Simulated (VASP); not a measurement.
Here is a VASP 6.6.1 calculation.

The input INCAR:

```
SYSTEM = Gd2NF3
  PREC = Accurate
  ENCUT = 600
  EDIFF = 1E-6
  ISMEAR = 0
  SIGMA = 0.15
  LREAL = .False.
  LASPH = .True.
  NELM = 200
  ALGO = Normal
  ISIF = 2
  LWAVE = .False.
  LCHARG = .False.
  ISPIN = 2
  MAGMOM = 7 7 0 0 0 0
  LORBIT = 11
  LMAXMIX = 6
  GGA = PE
  NBANDS = 44
  GGA_COMPAT = .False.
```

The input KPOINTS:

```
regular mesh
0
Gamma
  3 3 2
  0 0 0
```

POSCAR

```
Gd2NF3
1.0
    3.8081031423      0.0000000000      0.0000000000
   -1.9040515712      3.2979140615      0.0000000000
    0.0000000000      0.0000000000      6.3115333561
Gd N F
2 1 3
Direct
    0.3333333333      0.6666666667      0.7277281237
    0.6666666667      0.3333333333      0.2722718763
    0.0000000000      0.0000000000      0.5000000000
    0.3333333333      0.6666666667      0.1730717000
    0.6666666667      0.3333333333      0.8269283000
    0.0000000000      0.0000000000      0.0000000000
```

Potentials or basis: VASP PAW PBE potentials, release 64 (Gd, N, F).

Run with:

```bash
$ cat potpaw_PBE.64/Gd/POTCAR potpaw_PBE.64/N/POTCAR potpaw_PBE.64/F/POTCAR > POTCAR
$ mpirun -np 1 vasp_std > vasp.out
```

(1) Predict the pressure.

(2) Predict the site moments.

(3) Predict the net moment.

## Answers

(1) -0.7 GPa.

(2) Gd +6.77; N +0.01; F +0.01, +0.00 (each value once) μB.

(3) 14.00 μB per cell.

Caveat: the k points lie up to 0.64 Å⁻¹ apart.

Run time: the PBE single point behind this (6 atoms in its input) took 17 min on one MPI rank of Intel Xeon Platinum 8488C (Sapphire Rapids). The host was shared with other jobs, which can slow a run.
